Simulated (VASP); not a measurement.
# MoSe3 (P-62m) in VASP: settings compared, part 2 of 2

VASP 6.6.1. Earlier steps stand in the parts before.

### Step 4. Single point, PBE (30.88 Å³/atom)

This run uses another cell than the first one, of 30.88 Å³/atom.

INCAR reads:

```
SYSTEM = MoSe3
  PREC = Accurate
  ENCUT = 520
  EDIFF = 1E-6
  ISMEAR = 0
  SIGMA = 0.1
  LREAL = .FALSE.
  LASPH = .TRUE.
  NELM = 60
  ALGO = Normal
  ISIF = 2
  LWAVE = .FALSE.
  LCHARG = .FALSE.
  GGA = PE
  NBANDS = 24
```

KPOINTS reads:

```
Automatic mesh
0
G
  6 6 12
  0 0 0
```

POSCAR reads:

```
MoSe3
1.0
    6.8887842542      0.0000000000      0.0000000000
   -3.4443921271      5.9658621653      0.0000000000
    0.0000000000      0.0000000000      3.0052302256
Mo Se
1 3
Direct
    0.0000000000      0.0000000000      0.0000000000
    0.2907368624      0.0000000000      0.5000000000
    0.0000000000      0.2907368624      0.5000000000
    0.7092631376      0.7092631376      0.5000000000
```

Command:

```console
cat potpaw_PBE.64/Mo_sv/POTCAR potpaw_PBE.64/Se/POTCAR > POTCAR
mpirun -np 1 vasp_std > vasp.out
```

It took 82 s on 1 thread of Intel Xeon 6975P-C (Granite Rapids), shared host; peak memory 0.31 GiB.

The run converged. Its results:

* Free energy: -22.5935 eV
* Pressure: 0.0 GPa
* Largest force: 0.029 eV/Å
* Band gap on the k mesh: zero (bands 16 and 17 overlap by 0.12 eV)

Forces in eV/Å, atoms in the order of the input:
```
Mo   0.000  0.000  0.000
Se   0.029  0.000  0.000
Se  -0.015  0.025  0.000
Se  -0.015 -0.025  0.000
```

Stress tensor (GPa, compression positive):
```
-0.04  0.00  0.00
 0.00 -0.04  0.00
 0.00  0.00  0.05
```

Levels at points of the mesh, in eV from the Fermi level:
| k point | band 12 | band 13 | band 14 | band 15 | band 16 | band 17 | band 18 | band 19 | band 20 | band 21 |
| --- | --- | --- | --- | --- | --- | --- | --- | --- | --- | --- |
| (0.00, 0.00, 0.00) | -2.50 | -2.03 | -1.55 | -1.45 | -1.45 | 1.44 | 1.87 | 1.87 | 3.90 | 3.90 |
| (0.50, 0.00, 0.00) | -2.37 | -1.57 | -1.47 | -1.46 | -1.31 | 1.35 | 1.38 | 1.51 | 3.86 | 3.88 |
| (0.00, 0.00, 0.50) | -3.97 | -2.58 | -0.43 | -0.43 | -0.43 | 0.12 | 0.12 | 1.90 | 3.71 | 3.71 |
| (0.50, 0.00, 0.50) | -3.84 | -2.48 | -1.02 | -0.74 | -0.13 | 0.05 | 0.11 | 1.94 | 3.66 | 4.10 |

### Step 5. Single point, PBE (32.04 Å³/atom)

This run uses another cell than the first one, of 32.04 Å³/atom.

INCAR reads:

```
  PREC = Accurate
  ENCUT = 520
  EDIFF = 1E-6
  ISMEAR = 0
  SIGMA = 0.1
  LREAL = F
  LASPH = T
  NELM = 80
  ALGO = Normal
  ISIF = 2
  LWAVE = F
  LCHARG = T
  GGA = PE
  LELF = T
  LVHAR = T
  NBANDS = 24
```

KPOINTS reads:

```
regular mesh
0
Gamma
  6 6 12
```

POSCAR reads:

```
MoSe3
1.0
    7.0162496480      0.0000000000      0.0000000000
   -3.5081248240      6.0762504345      0.0000000000
    0.0000000000      0.0000000000      3.0063508890
Mo Se
1 3
Direct
    0.0000000000      0.0000000000      0.0000000000
    0.2854294046      0.0000000000      0.5000000000
    0.0000000000      0.2854294046      0.5000000000
    0.7145705954      0.7145705954      0.5000000000
```

Command:

```console
cat potpaw_PBE.64/Mo_sv/POTCAR potpaw_PBE.64/Se/POTCAR > POTCAR
mpirun -np 1 vasp_std > vasp.out
```

Run time: 94 s. Hardware: 1 thread of Intel Xeon 6975P-C (Granite Rapids), shared host; peak memory 0.32 GiB.

It converged, with:

```yaml
Free_energy: -22.5890 eV
Pressure: -0.1 GPa
Largest_force: 0.031 eV/Å
Band_gap_on_the_k_mesh: zero (bands 16 and 17 overlap by 0.08 eV)
```

Forces in eV/Å, atoms in the order of the input:
```
Mo   0.000  0.000  0.000
Se   0.031  0.000  0.000
Se  -0.016  0.027  0.000
Se  -0.016 -0.027  0.000
```

Levels at points of the mesh, in eV from the Fermi level:
| k point | band 14 | band 15 | band 16 | band 17 | band 18 | band 19 |
| --- | --- | --- | --- | --- | --- | --- |
| (0.00, 0.00, 0.00) | -1.55 | -1.46 | -1.46 | 1.46 | 1.82 | 1.82 |
| (0.50, 0.00, 0.00) | -1.46 | -1.46 | -1.32 | 1.34 | 1.40 | 1.51 |
| (0.00, 0.00, 0.50) | -0.48 | -0.48 | -0.34 | 0.11 | 0.11 | 1.90 |
| (0.50, 0.00, 0.50) | -0.97 | -0.74 | -0.11 | 0.05 | 0.10 | 1.94 |

### Step 6. Single point, r2SCAN

POSCAR reads:

```
MoSe3
1.0
    6.6906103689      0.0000000000      0.0000000000
   -3.3453051845      5.7942385463      0.0000000000
    0.0000000000      0.0000000000      3.0055611715
Mo Se
1 3
Direct
    0.0000000000      0.0000000000      0.0000000000
    0.2992033493      0.0000000000      0.5000000000
    0.0000000000      0.2992033493      0.5000000000
    0.7007966507      0.7007966507      0.5000000000
```

INCAR.step1 reads:

```
SYSTEM = MoSe3
ALGO = Normal
EDIFF = 1E-4
ENCUT = 520
GGA = PE
ISMEAR = 0
LASPH = .TRUE.
LCHARG = .FALSE.
LREAL = .FALSE.
LWAVE = .TRUE.
NBANDS = 24
NELM = 100
PREC = Accurate
SIGMA = 0.1
```

INCAR.step2 reads:

```
SYSTEM = MoSe3
ALGO = Normal
EDIFF = 1E-6
ENCUT = 520
ISIF = 2
ISMEAR = 0
ISTART = 1
LASPH = .TRUE.
LCHARG = .FALSE.
LMIXTAU = .TRUE.
LREAL = .FALSE.
LWAVE = .FALSE.
METAGGA = R2SCAN
NBANDS = 24
NELM = 100
PREC = Accurate
SIGMA = 0.1
```

KPOINTS reads:

```
k-points
0
G
  6 6 12
  0 0 0
```

Potentials or basis: VASP PAW PBE potentials, release 64 (Mo_sv, Se).

Command:

```console
cat potpaw_PBE.64/Mo_sv/POTCAR potpaw_PBE.64/Se/POTCAR > POTCAR
cp INCAR.step1 INCAR
mpirun -np 1 vasp_std > vasp.out
cp INCAR.step2 INCAR
mpirun -np 1 vasp_std > vasp.out
```

OUTCAR:

```text
SYSTEM = MoSe3
   EDIFF = 1E-6
   ENCUT = 520
   ISIF = 2
   ISMEAR = 0
   ISTART = 1
   LASPH = .TRUE.
   LREAL = .FALSE.
   METAGGA = R2SCAN
   NELM = 100
   PREC = Accurate

 ion  position               nearest neighbor table
   1  0.000  0.000  0.000-   4 2.50   4 2.50   2 2.50   2 2.50   3 2.50   3 2.50
   2  0.299  0.000  0.500-   1 2.50   1 2.50
   3  0.000  0.299  0.500-   1 2.50   1 2.50
   4  0.701  0.701  0.500-   1 2.50   1 2.50

  LATTYP: Found a hexagonal cell.
 ALAT       =     6.6906103689
 C/A-ratio  =     0.4492207745

  Lattice vectors:

 A1 = (   6.6906103689,   0.0000000000,   0.0000000000)
 A2 = (  -3.3453051845,   5.7942385463,   0.0000000000)
 A3 = (   0.0000000000,   0.0000000000,   3.0055611715)

Analysis of symmetry for initial positions (statically):
=====================================================================
 Subroutine PRICEL returns:
 Original cell was already a primitive cell.

 Routine SETGRP: Setting up the symmetry group for a
 hexagonal supercell.

 Subroutine GETGRP returns: Found 12 space group operations
 (whereof 12 operations were pure point group operations)
 out of a pool of 24 trial point group operations.

The static configuration has the point symmetry D_3h.

Analysis of symmetry for dynamics (positions and initial velocities):
=====================================================================
 Subroutine PRICEL returns:
 Original cell was already a primitive cell.

 Routine SETGRP: Setting up the symmetry group for a
 hexagonal supercell.

 Subroutine GETGRP returns: Found 12 space group operations
 (whereof 12 operations were pure point group operations)
 out of a pool of 24 trial point group operations.

[... 113 lines left out ...]
   TEBEG  =    0.0;   TEEND  =   0.0 temperature during run
   PSTRESS=    0.0 pullay stress
   NELECT =      32.0000    total number of electrons
   NUPDOWN=      -1.0000    fix difference up-down
   EMIN   =  10.00;   EMAX   =-10.00  energy-range for DOS
   EFERMI =   0.00;   METHOD = LEGACY
   ISMEAR =     0;   SIGMA  =   0.10  broadening in eV -4-tet -1-fermi 0-gaus
   EFERMI_NEDOS =   21; number of points for ismear=-14 and -15
   IALGO  =     38    algorithm
   IMIX   =      4    mixing-type and parameters
     AMIX     =   0.40;   BMIX     =  1.00
     AMIX_MAG =   1.60;   BMIX_MAG =  1.00
  volume/ion in A,a.u.               =      29.13       196.57
  Fermi-wavevector in a.u.,A,eV,Ry     =   1.064132  2.010918 15.406930  1.132377
  Thomas-Fermi vector in A             =   2.199640
   LORBIT       =      0    0 simple, 1 ext, 2 COOP (PROOUT), +10 PAW based schemes
   METAGGA = R2SCAN    functional components
   LHFCALC =     F    Hartree Fock is set to
   AEXX    =    0.0000 exact exchange contribution
   IVDW    =     0    specifies the selected vdW correction
   LEPSILON=     F    determine dielectric tensor
   LRPA    =     F    only Hartree local field effects (RPA)
 non-spin polarized calculation
 Gauss-broadening in eV      SIGMA  =   0.10
  energy-cutoff  :      520.00
  volume of cell :      116.52
 maximum number of plane-waves:      3169
 NGX is ok and might be reduce to    50

 number of electron      32.0000000 magnetization

 Free energy of the ion-electron system (eV)
  ---------------------------------------------------
  ext. energy  EPLUGINS =         0.00000000
  ---------------------------------------------------
  free energy    TOTEN  =       -70.29321935 eV

  energy without entropy =      -70.28418392  energy(sigma->0) =      -70.28870164

 E-fermi :   2.4305     XC(G=0):  -9.0512

 val. band max:        2.3906482802   @ k =   0.3333   0.3333   0.5000
 cond. band min:       2.4364233366   @ k =   0.1667   0.1667   0.5000
 fundamental gap:      0.0457750563
 Fermi energy:         2.4305125178

 k-point     1 :       0.0000    0.0000    0.0000
  band No.  band energies     occupation
      1     -61.2489      2.00000
      2     -34.6662      2.00000
      3     -34.6662      2.00000
      4     -34.3615      2.00000
      5     -12.2466      2.00000
      6     -11.2293      2.00000
[... 637 lines left out ...]
     23      10.3575      0.00000
     24      10.7053      0.00000

 [... further k-points ...]
[... 5 lines left out ...]
  --------------------------------------------------------------------------------------
  -------------------------------------------------------------------------------------
  Total       -0.8261823     -0.8261823     -0.6343355      0.0000000     -0.0000000      0.0000000
  in kB      -11.3605345    -11.3605345     -8.7225183      0.0000000     -0.0000000      0.0000000
  external PRESSURE =     -10.4811958 kB  Pullay stress =       0.0000000 kB

 VOLUME and BASIS-vectors are now :
 -----------------------------------------------------------------------------
  energy-cutoff  :      520.00
  volume of cell :      116.52
      direct lattice vectors                 reciprocal lattice vectors
     6.690610369  0.000000000  0.000000000     0.149463195  0.086292616  0.000000000
    -3.345305184  5.794238546  0.000000000     0.000000000  0.172585231  0.000000000
     0.000000000  0.000000000  3.005561172     0.000000000  0.000000000  0.332716569

 POSITION                                       TOTAL-FORCE (eV/Angst)
 -----------------------------------------------------------------------------------
      0.00000      0.00000      0.00000        -0.000000     -0.000000      0.000000
      2.00185      0.00000      1.50278        -0.158670     -0.000000      0.000000
     -1.00093      1.73366      1.50278         0.079335     -0.137413      0.000000
      2.34438      4.06058      1.50278         0.079335      0.137413      0.000000
 -----------------------------------------------------------------------------------
    total drift:                                0.000001      0.000001     -0.000000

  FREE ENERGIE OF THE ION-ELECTRON SYSTEM (eV)
  ---------------------------------------------------
  free  energy   TOTEN  =       -70.2932193535 eV

  energy  without entropy=      -70.2841839242  energy(sigma->0) =      -70.28870164
```

It took 3.5 min on 1 thread of Intel Xeon 6975P-C (Granite Rapids), shared host; peak memory 0.33 GiB.

Results:

```
Free energy            : -70.2932 eV
Pressure               : -1.0 GPa
Largest force          : 0.159 eV/Å
Band gap on the k mesh : zero (bands 16 and 17 overlap by 0.09 eV)
```

Forces on the atoms (eV/Å):
```
Mo   0.000  0.000  0.000
Se  -0.159  0.000  0.000
Se   0.079 -0.137  0.000
Se   0.079  0.137  0.000
```

Stress tensor (GPa, compression positive):
```
-1.14  0.00  0.00
 0.00 -1.14  0.00
 0.00  0.00 -0.87
```

Levels at points of the mesh, in eV from the Fermi level:
```
           k point  band 13  band 14  band 15  band 16  band 17  band 18  band 19  band 20
(0.00, 0.00, 0.00)    -2.34    -1.62    -1.62    -1.55     1.42     2.05     2.05     4.05
(0.50, 0.00, 0.00)    -1.64    -1.63    -1.58    -1.39     1.43     1.45     1.52     3.99
(0.00, 0.00, 0.50)    -2.79    -0.67    -0.43    -0.43     0.22     0.22     2.02     3.84
(0.50, 0.00, 0.50)    -2.69    -1.20    -0.85    -0.13     0.09     0.12     2.07     3.81
```

Caveat: the PAW data sets were made with another functional, which shifts forces and pressure a little.

### Step 7. The runs side by side

| level | cell | gap on the mesh (eV) | pressure (GPa) | largest force (eV/Å) |
| --- | --- | --- | --- | --- |
| PBE | a = 6.691, b = 6.691, c = 3.006 Å, angles 90.0, 90.0, 120.0°, 4 atoms, atomic positions A | none | 0.2 | 0.03 |
| PBE | a = 6.700, b = 6.700, c = 3.006 Å, angles 90.0, 90.0, 120.0°, 4 atoms, atomic positions B | none | 0.1 | 0.03 |
| PBE | a = 6.889, b = 6.889, c = 3.005 Å, angles 90.0, 90.0, 120.0°, 4 atoms, atomic positions C | none | 0.0 | 0.03 |
| PBE | a = 7.016, b = 7.016, c = 3.006 Å, angles 90.0, 90.0, 120.0°, 4 atoms, atomic positions D | none | -0.1 | 0.03 |
| r2SCAN | a = 6.691, b = 6.691, c = 3.006 Å, angles 90.0, 90.0, 120.0°, 4 atoms, atomic positions A | none | -1.0 | 0.16 |

Alike in all rows: task single point; potentials or basis VASP PAW PBE potentials, release 64 (Mo_sv, Se); no spin polarisation; k mesh 6 × 6 × 12; cutoff (eV) 520; smearing gaussian 0.1 eV.

Caveats: the PAW data sets were made with another functional, which shifts forces and pressure a little (at least some runs).

Total energies depend on the potentials used, so only differences within one code and one set of settings carry meaning.

The gap in the log of VASP goes by the Fermi energy; the results here count the filled bands.